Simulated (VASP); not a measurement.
The system is PtBr.

```
CELL_PARAMETERS angstrom
3.20057 0.00000 0.00000
0.00000 3.20057 0.00000
0.00000 0.00000 4.38161
ATOMIC_POSITIONS crystal
Pt 0.50000 0.50000 0.50000
Br 0.00000 0.00000 0.00000
```

| Item | Value |
| --- | --- |
| Program | VASP 6.6.1 |
| Task | relaxation of cell and atoms |
| Functional | r2SCAN |
| Potentials or basis | VASP PAW PBE potentials, release 64 (Pt, Br) |
| Cutoff | 550 eV |
| k mesh | 6 × 6 × 4 |
| Occupations | methfessel-paxton, width 0.005 eV |
| Spin | no spin polarisation |

At the start: pressure -10.3 GPa; volume 22.44 Å³/atom.

Q: Where does the relaxation end?

A: Over 3 steps the energy falls by 139.3 meV/atom and the volume is 18.88 Å³/atom (-15.9 %); space group P4/mmm (No. 123, to 0.1 Å) before and after.

Step by step:
| step | energy change (eV) | largest force (eV/Å) | pressure (GPa) | volume (Å³) |
| --- | --- | --- | --- | --- |
| 1 | 0.0000 | 0.0000 | -10.35 | 44.88 |
| 2 | -0.2551 | 0.0000 | 4.77 | 36.11 |
| 3 | -0.2785 | 0.0000 | 0.03 | 37.75 |

Final structure:
```cif
data_structure
_symmetry_space_group_name_H-M 'P 1'
_symmetry_Int_Tables_number 1
_cell_length_a 3.0294
_cell_length_b 3.0294
_cell_length_c 4.1134
_cell_angle_alpha 90.000
_cell_angle_beta 90.000
_cell_angle_gamma 90.000
_cell_volume 37.75
loop_
_atom_site_label
_atom_site_type_symbol
_atom_site_fract_x
_atom_site_fract_y
_atom_site_fract_z
_atom_site_occupancy
Pt1 Pt 0.50000 0.50000 0.50000 1
Br1 Br 0.00000 0.00000 0.00000 1
```

Caveat: the volume moved by over 15 % at a fixed basis, so the end points are rough; the PAW data sets were made with another functional, which shifts forces and pressure a little; an odd number of electrons without spin polarisation forces a metal; a magnetic or distorted state may lie lower.

Run time: the r2SCAN cell relaxation behind this (2 atoms in its input) took 5.5 min of wall time on one MPI rank of Intel Xeon (Emerald Rapids). Command: `mpirun -np 1 vasp_std > vasp.out`. The host was shared with other jobs, which can slow a run.
